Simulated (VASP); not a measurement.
Write the native input for VASP 6.6.1 that does the following.

```
Task                   : single point
Functional             : PBE
Potentials or basis    : VASP PAW PBE potentials, release 64 (Sn_d, Se)
Cutoff                 : 520 eV
k mesh                 : 12 × 12 × 1
Occupations            : gaussian, width 0.02 eV
Spin                   : no spin polarisation
Dipole correction      : yes
Further INCAR settings : ALGO = Normal; EDIFF = 1e-07; NBANDS = 17
```

The structure of SnSe (buck sheet) lies in POSCAR:

```
SnSe
1.0
    3.9204912257      0.0000000000      0.0000000000
   -1.9602456128      3.3952449967      0.0000000000
    0.0000000000      0.0000000000     24.8712239200
Sn Se
1 1
Direct
    0.3333333333      0.6666666667      0.3414335154
    0.6666666667      0.3333333333      0.4038298468
```

One way to write it, as run:

INCAR

```
ALGO     = Normal         # electronic algorithm
DIPOL    = 0.5 0.5 0.373
EDIFF    = 1E-7           # SCF threshold, eV
ENCUT    = 520            # plane-wave cutoff, eV
GGA      = PE             # functional
IDIPOL   = 3            
ISIF     = 2              # what is computed and relaxed
ISMEAR   = 0              # smearing method
LASPH    = T              # aspherical terms in the spheres
LCHARG   = F              # write CHGCAR
LDIPOL   = T            
LREAL    = F              # projectors in reciprocal space
LWAVE    = F              # write WAVECAR
NBANDS   = 17             # bands
NELM     = 100            # most SCF steps
PREC     = Accurate       # precision mode
SIGMA    = 0.02           # smearing width, eV
```

KPOINTS

```
k-points
0
Gamma
  12 12 1
```

Potentials or basis: VASP PAW PBE potentials, release 64 (Sn_d, Se).

Run with:

```console
$ cat potpaw_PBE.64/Sn_d/POTCAR potpaw_PBE.64/Se/POTCAR > POTCAR
$ mpirun -np 1 vasp_std > vasp.out
```

It gave:

```json
{"Largest force": "0.039 eV/Å", "Band gap on the k mesh": "2.24 eV, indirect (least direct gap 2.45 eV)"}
```

Caveat: spin-orbit coupling is left out, which moves the levels of the heavy elements.

It took 2.9 min on 1 thread of Intel(R) Xeon(R) Platinum 8488C (Sapphire Rapids), on a shared host, peak memory 0.5 GiB.
